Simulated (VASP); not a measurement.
CoO: single point with PBE+D4

The system is CoO.

```
CELL_PARAMETERS angstrom
0.00000 2.10645 2.10645
2.10645 0.00000 2.10645
2.10645 2.10645 0.00000
ATOMIC_POSITIONS crystal
Co 0.00000 0.00000 0.00000
O 0.50000 0.50000 0.50000
```

| Item | Value |
| --- | --- |
| Program | VASP 6.6.1 |
| Task | single point |
| Functional | PBE |
| Dispersion | D4 |
| Potentials or basis | VASP PAW PBE potentials, release 64 (Co, O) |
| Cutoff | 600 eV |
| k mesh | 9 × 9 × 9 |
| Occupations | methfessel-paxton, width 0.1 eV |
| Spin | collinear spin, ferromagnetic start |
| Starting moments | [3.2, 0.0] μB |
| Dipole correction | no |
| Further INCAR settings | ALGO = Normal; EDIFF = 1e-06; NBANDS = 18 |

| Property | Result |
| --- | --- |
| Pressure | -0.8 GPa |
| Net moment | 2.76 μB per cell |
| Site moments | Co +2.45; O +0.26 μB |
| Valence electrons inside the program's atomic spheres | Co 7.86; O 4.99 |
| Dispersion energy per atom | -0.282 eV |

Levels at points of the mesh, in eV from the Fermi level:
Spin up:
```csv
k point,band 6,band 7,band 8,band 9,band 10,band 11,band 12,band 13
"(0.00, 0.00, 0.00)",-3.22,-3.05,-3.05,-3.05,1.17,16.95,18.40,18.40
```
Spin down:
```csv
k point,band 2,band 3,band 4,band 5,band 6,band 7,band 8,band 9,band 10,band 11
"(0.00, 0.00, 0.00)",-2.79,-2.79,-2.79,-1.19,-1.19,-1.19,0.00,0.00,1.68,16.87
```

Run time: 25 s on 1 thread of Intel(R) Xeon(R) Processor (Emerald Rapids) (shared host), peak memory 0.16 GiB.

Caveat: a cell with one magnetic atom can't hold antiferromagnetic order, which such compounds often take; semilocal functionals often make such compounds metallic where correlation or magnetic order opens a gap, which also shifts bond lengths. With open d or f shells a metallic result of PBE can be an artefact of self-interaction; +U or a hybrid may open a gap.
